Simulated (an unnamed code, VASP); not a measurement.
AlBSb2 in VASP and in the unnamed code

File POSCAR:

```
AlBSb2
1.0
    3.9660103293      0.0000000000      0.0000000000
    0.0000000000      3.9660103293      0.0000000000
    0.0000000000      0.0000000000      5.8206666309
B Sb Al
1 2 1
Direct
    0.0000000000      0.0000000000      0.0000000000
    0.0000000000      0.5000000000      0.2148476448
    0.5000000000      0.0000000000      0.7851523552
    0.5000000000      0.5000000000      0.5000000000
```

INCAR.step1

```
SYSTEM = AlBSb2
PREC = Accurate
ENCUT = 520
ISMEAR = -1
SIGMA = 0.02
LREAL = .FALSE.
LASPH = .TRUE.
NELM = 80
NBANDS = 16
GGA = PE
ALGO = Normal
EDIFF = 1E-4
LWAVE = .TRUE.
LCHARG = .FALSE.
```

File INCAR.step2:

```
SYSTEM = AlBSb2
PREC = Accurate
ENCUT = 520
EDIFF = 1E-7
ISMEAR = -1
SIGMA = 0.02
LREAL = .FALSE.
LASPH = .TRUE.
NELM = 80
ALGO = Normal
ISIF = 2
LWAVE = .FALSE.
LCHARG = .FALSE.
METAGGA = R2SCAN
LMIXTAU = .TRUE.
NBANDS = 16
ISTART = 1
```

Contents of KPOINTS:

```
Automatic mesh
0
G
  6 6 4
  0 0 0
```

Input for the unnamed code:

```yaml
crystal:
  lattice:
    - [3.9660103293, 0.0, 0.0]
    - [0.0, 3.9660103293, 0.0]
    - [0.0, 0.0, 5.8206666309]
  atoms:
    - { symbol: B, position: [0.0, 0.0, 0.0] }
    - { symbol: Sb, position: [0.0, 0.5, 0.2148476448] }
    - { symbol: Al, position: [0.5, 0.5, 0.5] }
    - { symbol: Sb, position: [0.5, 0.0, 0.7851523552] }
kpoints:
  mp_grid: { grid: [6, 6, 4] }
hamiltonian:
  xc: r2scan
scf:
  occupations: { method: fermi_dirac, width: 0.02 }
  n_extra_bands: 5
output:
  forces: true
  stress: true
  eigenvalues: true
```

Alike in both runs: task single point; functional r2SCAN; k mesh 6 × 6 × 4; occupations fermi-dirac, width 0.02 eV; no spin polarisation.

|  | VASP | unnamed code |
| --- | --- | --- |
| version | VASP 6.6.1 | unnamed code |
| potentials or method | VASP PAW PBE potentials, release 64 (B, Sb, Al) | plane waves, PAW |
| plane-wave cutoff (eV) | 520 | 500 |
| valence electrons in the cell | 16 | 36 |

```tsv
	VASP	unnamed code	unnamed code less VASP
pressure (GPa)	2.7	2.3	-0.30
rms of the force components (eV/Å)	0.012	0.017	+0.0053
```

VASP's potentials were made for PBE, not for r2SCAN. VASP's potentials hold 16 valence electrons a cell and the unnamed code's 36, so a difference there can come from the potentials and not from the codes.

Spin-orbit coupling is off throughout.

Run times:

|  | VASP | unnamed code |
| --- | --- | --- |
| wall time | not given | 7.5 s |
| run on | 1 core | 2 threads |
| processor | AMD EPYC 9R45 (Zen 5) | Arm Neoverse V1 |
| launch command | `mpirun -np 1 vasp_std > vasp.out` | `dft run input.yaml --threads 2 --pin off --max-ram 2764MiB --backend cpu --events-out ev --progress --plain --runs-dir out` |

Each run was timed once on a host shared with other jobs, which can slow it. A time includes anything else that the run computed. The unnamed code was a development build.
